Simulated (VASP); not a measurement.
Pd: electric field gradients with LDA

The system is Pd.

```
CELL_PARAMETERS angstrom
0.00000 1.96435 1.94490
1.96435 0.00000 1.94490
1.96435 1.96435 0.00000
ATOMIC_POSITIONS crystal
Pd 0.00000 0.00000 0.00000
```

This cell differs from its parent crystal: equal xx and yy strain of +1 %.

```
Program                : VASP 6.6.1
Task                   : electric field gradients
Functional             : LDA
Potentials or basis    : VASP PAW LDA potentials, release 64 (Pd)
Cutoff                 : 400 eV
k mesh                 : 18 × 18 × 18
Occupations            : fermi-dirac, width 0.05 eV
Spin                   : no spin polarisation
Dipole correction      : no
Further INCAR settings : ALGO = Normal; EDIFF = 1e-08; NBANDS = 11
```

The pressure is -11.6 GPa and the band gap on the k mesh is zero (bands 5 and 6 overlap by 1.53 eV). The largest electric field gradient by atom is Pd +1.1 V/Å².

Stress tensor (GPa, compression positive):
```
-11.80   0.00   0.00
  0.00 -11.80   0.00
  0.00   0.00 -11.27
```

Levels at points of the mesh, in eV from the Fermi level:
```csv
k point,band 2,band 3,band 4,band 5,band 6,band 7,band 8,band 9
"(0.00, 0.00, 0.00)",-2.83,-2.83,-2.73,-1.24,-1.15,17.12,21.66,21.66
"(0.50, 0.00, 0.00)",-2.87,-2.79,-0.04,0.00,0.98,7.11,16.49,20.64
"(0.50, 0.50, 0.00)",-5.01,-0.04,0.28,0.28,3.38,10.71,12.84,12.84
"(0.50, 0.00, 0.50)",-5.01,-0.04,0.25,0.31,3.18,10.44,13.00,13.05
```

Electric field gradients, principal values (V/Å²):
| atom | least | middle | greatest (by size) |
| --- | --- | --- | --- |
| 1 Pd | -0.534 | -0.534 | 1.068 |

It took 67 s on 1 thread of Intel Xeon 8481C (shared host), peak memory 0.16 GiB.

Caveat: the cell differs from its parent crystal (equal xx and yy strain of +1 %); the cell stands under tension; without QUAD_EFG the Cq values of the log hold for a quadrupole moment of 1 mb, not for the nuclei.
